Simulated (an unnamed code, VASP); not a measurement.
**Al3GaO6 in VASP and in the unnamed code**

Contents of INCAR:

```
ALGO = Normal
EDIFF = 1E-6
EDIFFG = -0.005
ENCUT = 600
GGA = PS
IBRION = 2
ISIF = 3
ISMEAR = 0
LASPH = T
LCHARG = F
LREAL = F
LWAVE = F
NELM = 60
NSW = 100
PREC = Accurate
SIGMA = 0.02
```

Contents of KPOINTS:

```
k-points
0
Gamma
  8 8 4
```

The input POSCAR:

```
Al3GaO6
1.0
    5.9614688696     -1.4704584897     -0.0183904115
    5.9614688696      1.4704584897     -0.0183904115
   -1.3699144965      0.0000000000      5.5151304615
Al Ga O
3 1 6
Direct
    0.0907354291      0.0907354291      0.7959076336
    0.6594408551      0.6594408551      0.3173680304
    0.3412180678      0.3412180678      0.6815735774
    0.9082463923      0.9082463923      0.2021844151
    0.1624149434      0.1624149434      0.1090717836
    0.8350627808      0.8350627808      0.8816445497
    0.1729586986      0.1729586986      0.5661665455
    0.8246559880      0.8246559880      0.4396298777
    0.5007731753      0.5007731753      0.2613864667
    0.5044936697      0.5044936697      0.7450671202
```

Input for the unnamed code:

```yaml
crystal:
  lattice:
    - [5.9614688696, -1.4704584897, -0.0183904115]
    - [5.9614688696, 1.4704584897, -0.0183904115]
    - [-1.3699144965, 0.0, 5.5151304615]
  atoms:
    - { symbol: Al, position: [0.0907354291, 0.0907354291, 0.7959076336] }
    - { symbol: Ga, position: [0.9082463923, 0.9082463923, 0.2021844151] }
    - { symbol: Al, position: [0.6594408551, 0.6594408551, 0.3173680304] }
    - { symbol: Al, position: [0.3412180678, 0.3412180678, 0.6815735774] }
    - { symbol: O, position: [0.1624149434, 0.1624149434, 0.1090717836] }
    - { symbol: O, position: [0.8350627808, 0.8350627808, 0.8816445497] }
    - { symbol: O, position: [0.1729586986, 0.1729586986, 0.5661665455] }
    - { symbol: O, position: [0.824655988, 0.824655988, 0.4396298777] }
    - { symbol: O, position: [0.5007731753, 0.5007731753, 0.2613864667] }
    - { symbol: O, position: [0.5044936697, 0.5044936697, 0.7450671202] }
basis:
  ecutwfc: 420
kpoints:
  mp_grid: { grid: [8, 8, 4] }
hamiltonian:
  xc: pbesol
scf:
  occupations: { method: gaussian, width: 0.02 }
output:
  forces: true
  stress: true
  eigenvalues: true
relax:
  adjacent_minimum: "off"
  f_tol: 0.005
  max_steps: 80
  cell: { stress_tol: 0.05 }
```

Alike in both runs: task relaxation of cell and atoms; functional PBEsol; k mesh 8 × 8 × 4; occupations gaussian, width 0.02 eV; no spin polarisation.

```csv
,VASP,unnamed code
version,VASP 6.6.1,unnamed code
potentials or method,"VASP PAW PBE potentials, release 64 (Al, Ga_d, O)","scalar-relativistic, plane waves, PAW"
plane-wave cutoff (eV),600,420
valence electrons in the cell,58,58
```

|  | VASP | unnamed code | unnamed code less VASP |
| --- | --- | --- | --- |
| gap on the k mesh at the Fermi level, each at its own relaxed structure (eV) | 3.70 | 3.69 | -0.009 |
| relaxed volume (Å³/atom) | 9.65 | 9.66 | +0.010 |

VASP's potentials were made for PBE, not for PBEsol.

Cost of the runs:

|  | VASP | unnamed code |
| --- | --- | --- |
| wall time | not given | 44 s |
| run on | 1 core | 4 threads |
| processor | Intel Xeon 6975P-C (Granite Rapids) | Intel Xeon at 2.1 GHz (Emerald Rapids) |
| launch command | `mpirun -np 1 vasp_std > vasp.out` | `dft run input.yaml --threads 4 --pin off --max-ram 10240MiB --backend cpu --events-out ev --progress --plain --runs-dir out` |

Each run was timed once on a shared host, so it is rough. The unnamed code's time covers its whole relaxation, of 5 steps. The unnamed code was a development build. These times show the scale of the cost.
